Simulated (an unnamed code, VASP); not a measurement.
# Two plane-wave programs on ZnO

```
Zn O
1.0
     3.27074    0.00000    0.00000
    -1.63537    2.83254    0.00000
     0.00000    0.00000   17.50000
Zn O
2 2
Direct
  0.33333 0.66667 0.25714
  0.00000 0.00000 0.48686
  0.66667 0.33333 0.25714
  0.33333 0.66667 0.48686
```

Alike in both runs: task single point; functional PBE; dispersion D3(BJ); k mesh 9 × 9 × 1; occupations gaussian, width 0.05 eV; no spin polarisation.

|  | VASP | unnamed code |
| --- | --- | --- |
| version | VASP 6.6.1 | unnamed code |
| potentials or method | VASP PAW PBE potentials, release 64 (Zn, O), cutoff 520 eV | scalar-relativistic, plane waves, PAW |
| valence electrons in the cell | 36 | 36 |

|  | VASP | unnamed code | unnamed code less VASP |
| --- | --- | --- | --- |
| gap on the k mesh at the Fermi level (eV) | 1.31 | 1.31 | -0.002 |
| least direct gap on the mesh (eV) | 1.31 | 1.31 | -0.002 |
| rms of the force components (eV/Å) | 0.036 | 0.036 | -0.0001 |

Cost of the runs:

- unnamed code: 3.7 s of wall time on 1 thread of an Arm Neoverse V2, started by `dft run input.yaml --threads 1 --pin off --max-ram 3072MiB --backend cpu --events-out ev --progress --plain --runs-dir out`.

Each run was timed once on a host shared with other jobs, which can slow it. A time includes anything else that the run computed. The unnamed code was a development build.
